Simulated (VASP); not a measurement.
Set up this calculation in VASP 6.6.1, as the native input.

```
Task                   : single point
Functional             : PBEsol
Potentials or basis    : VASP PAW PBE potentials, release 64 (V_sv, O)
Cutoff                 : 600 eV
k mesh                 : 6 × 6 × 9
Occupations            : fermi-dirac, width 0.1 eV
Spin                   : collinear spin, ferromagnetic start
Starting moments       : [1.5, 1.5, 0.0, 0.0, 0.0, 0.0] μB
Dipole correction      : no
Further INCAR settings : ALGO = Normal; EDIFF = 1e-06; NBANDS = 38
```

The structure of VO2 lies in POSCAR:

```
VO2
1.0
    4.5450499444      0.0000000000      0.0000000000
    0.0000000000      4.5450499444      0.0000000000
    0.0000000000      0.0000000000      2.8785316315
V O
2 4
Direct
    0.0000000000      0.0000000000      0.0000000000
    0.5000000000      0.5000000000      0.5000000000
    0.3050000000      0.3050000000      0.0000000000
    0.1950000000      0.8050000000      0.5000000000
    0.6950000000      0.6950000000      0.0000000000
    0.8050000000      0.1950000000      0.5000000000
```

These files were run (other wordings do the same):

INCAR

```
SYSTEM = VO2
  PREC = Accurate
  ENCUT = 600
  EDIFF = 1E-6
  ISMEAR = -1
  SIGMA = 0.1
  LREAL = .FALSE.
  LASPH = .TRUE.
  NELM = 200
  ALGO = Normal
  ISIF = 2
  LWAVE = .FALSE.
  LCHARG = .TRUE.
  ISPIN = 2
  MAGMOM = 1.5 1.5 0 0 0 0
  LORBIT = 11
  LMAXMIX = 4
  GGA = PS
  LELF = .TRUE.
  LVHAR = .TRUE.
  NBANDS = 38
  GGA_COMPAT = .FALSE.
```

KPOINTS

```
Automatic mesh
0
G
  6 6 9
  0 0 0
```

Potentials or basis: VASP PAW PBE potentials, release 64 (V_sv, O).

Launch:

```sh
$ cat potpaw_PBE.64/V_sv/POTCAR potpaw_PBE.64/O/POTCAR > POTCAR
$ mpirun -np 1 vasp_std > vasp.out
```

It gave:

- Pressure: -5.4 GPa
- Largest force: 0.423 eV/Å
- Band gap on the k mesh: zero (filled and empty bands overlap)
- Net moment: 1.97 μB per cell
- Site moments: V +1.03; O -0.05 μB
- Valence electrons inside the program's atomic spheres: V 11.55; O 5.02

Caveat: the stress differs along the axes, from -9 to -4 GPa; the PAW data sets were made with another functional, which shifts forces and pressure a little; semilocal functionals often make such compounds metallic where correlation or magnetic order opens a gap, which also shifts bond lengths.

Wall time 5.4 min on 1 thread of Oxide Virtual Turin-like Processor (shared host), peak memory 0.29 GiB.
